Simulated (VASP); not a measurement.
Input of a VASP 6.6.1 run:

INCAR

```
SYSTEM = AlH3
PREC = Accurate
ENCUT = 600
EDIFF = 1E-6
ISMEAR = 0
SIGMA = 0.1
LREAL = .FALSE.
LASPH = .TRUE.
NELM = 100
ALGO = Normal
ISIF = 3
LWAVE = .FALSE.
LCHARG = .FALSE.
GGA = PE
IBRION = 2
NSW = 90
EDIFFG = -0.04
```

KPOINTS

```
Automatic mesh
0
G
  6 6 6
  0 0 0
```

File POSCAR:

```
AlH3
1.0
   -3.2126172000      3.2126172000      1.7537305700
    3.2126172000     -3.2126172000      1.7537305700
    3.2126172000      3.2126172000     -1.7537305700
Al H
2 6
Direct
    0.0000000000      0.0000000000      0.0000000000
    0.7500000000      0.2500000000      0.5000000000
    0.5000000000      0.5000000000      0.0000000000
    0.8750000000      0.6250000000      0.7500000000
    0.8750000000      0.1250000000      0.2500000000
    0.8750000000      0.1250000000      0.7500000000
    0.3750000000      0.1250000000      0.2500000000
    0.2500000000      0.7500000000      0.5000000000
```

Potentials or basis: VASP PAW PBE potentials, release 64 (Al, H).

The run is started by

```console
$ cat potpaw_PBE.64/Al/POTCAR potpaw_PBE.64/H/POTCAR > POTCAR
$ mpirun -np 1 vasp_std > vasp.out
```

Q: Predict the band gap on the k mesh.

A: 1.39 eV (least direct gap 2.46 eV).

Q: Predict the relaxed volume.

A: 9.93 Å³/atom.

Q: What does it give for the relaxed cell?

A: a = 5.134 Å, b = 5.134 Å, c = 5.134 Å, α = 96.23°, β = 96.23°, γ = 141.54°.

The path:
```
step  energy change (eV)  largest force (eV/Å)  pressure (GPa)  volume (Å³)
   1              0.0000                0.0000            5.89        72.40
   2             -0.1925                0.0000            2.48        75.91
   3             -0.2868                0.0000           -0.96        80.52
   4             -0.2877                0.0000           -1.26        80.99
   5             -0.3021                0.0000           -0.58        80.08
   6             -0.3052                0.0000           -0.09        79.46
```

A k mesh can miss the band edges.

The PBE cell relaxation behind this (8 atoms in its input) needed 79 s on one MPI rank of Intel Xeon 6975P-C (Granite Rapids). The host was shared, so the time is rough.
